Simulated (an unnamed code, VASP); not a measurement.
FeSi: VASP beside the unnamed code

INCAR

```
SYSTEM = FeSi
PREC     = Accurate       ! precision mode
ENCUT    = 520            ! plane-wave cutoff, eV
EDIFF    = 1E-7           ! SCF threshold, eV
ISMEAR   = 0              ! smearing method
SIGMA    = 0.05           ! smearing width, eV
LREAL    = .False.        ! projectors in reciprocal space
LASPH    = .True.         ! aspherical terms in the spheres
NELM     = 80             ! most SCF steps
ALGO     = Normal         ! electronic algorithm
ISIF     = 2              ! what is computed and relaxed
LWAVE    = .False.        ! write WAVECAR
LCHARG   = .False.        ! write CHGCAR
GGA      = PE             ! functional
IBRION   = 2              ! ionic algorithm
NSW      = 60             ! ionic steps
EDIFFG   = -0.01          ! ionic threshold
```

Contents of KPOINTS:

```
regular mesh
0
Gamma
  8 8 8
  0 0 0
```

Contents of POSCAR:

```
FeSi
1.0
    4.1292040440      0.0000000000      0.0000000000
    0.0000000000      4.1292040440      0.0000000000
    0.0000000000      0.0000000000      4.1292040440
Fe Si
4 4
Direct
    0.1417286777      0.1417286777      0.1417286777
    0.3582713223      0.8582713223      0.6417286777
    0.6417286777      0.3582713223      0.8582713223
    0.8582713223      0.6417286777      0.3582713223
    0.8433233320      0.8433233320      0.8433233320
    0.6566766680      0.1566766680      0.3433233320
    0.3433233320      0.6566766680      0.1566766680
    0.1566766680      0.3433233320      0.6566766680
```

Input for the unnamed code:

```yaml
crystal:
  lattice:
    - [4.129204044, 0.0, 0.0]
    - [0.0, 4.129204044, 0.0]
    - [0.0, 0.0, 4.129204044]
  atoms:
    - { symbol: Fe, position: [0.1417286777, 0.1417286777, 0.1417286777] }
    - { symbol: Fe, position: [0.3582713223, 0.8582713223, 0.6417286777] }
    - { symbol: Fe, position: [0.6417286777, 0.3582713223, 0.8582713223] }
    - { symbol: Fe, position: [0.8582713223, 0.6417286777, 0.3582713223] }
    - { symbol: Si, position: [0.843323332, 0.843323332, 0.843323332] }
    - { symbol: Si, position: [0.656676668, 0.156676668, 0.343323332] }
    - { symbol: Si, position: [0.343323332, 0.656676668, 0.156676668] }
    - { symbol: Si, position: [0.156676668, 0.343323332, 0.656676668] }
basis:
  ecutwfc: 420
  ecutrho_ratio: 4
kpoints:
  mp_grid: { grid: [8, 8, 8] }
hamiltonian:
  xc: pbe
scf:
  occupations: { method: gaussian, width: 0.05 }
output:
  forces: true
  stress: true
  eigenvalues: true
relax:
  f_tol: 0.01
  max_steps: 40
```

Alike in both runs: task relaxation of the atoms; functional PBE; k mesh 8 × 8 × 8; occupations gaussian, width 0.05 eV; no spin polarisation.

|  | VASP | unnamed code |
| --- | --- | --- |
| version | VASP 6.6.1 | unnamed code |
| potentials or method | VASP PAW PBE potentials, release 64 (Fe, Si) | scalar-relativistic, plane waves, PAW |
| plane-wave cutoff (eV) | 520 | 420 |
| valence electrons in the cell | 48 | 80 |

```csv
,VASP,unnamed code,unnamed code less VASP
"gap on the k mesh at the Fermi level, each at its own relaxed structure (eV)",0.15,0.15,+0.005
```

VASP's potentials hold 48 valence electrons a cell and the unnamed code's 80, so a difference there can come from the potentials and not from the codes. The unnamed code's warnings: stress scf threshold loose.

Time and hardware:

- unnamed code: 33 s of wall time on 2 threads of an Arm Neoverse V1, started by `dft run input.yaml --threads 2 --pin off --max-ram 5120MiB --backend cpu --events-out ev --progress --plain --runs-dir out`.

Each time is that of a single run on a host shared with other jobs, which can slow it. The unnamed code's time covers its whole relaxation, of 4 steps. The unnamed code was a development build.
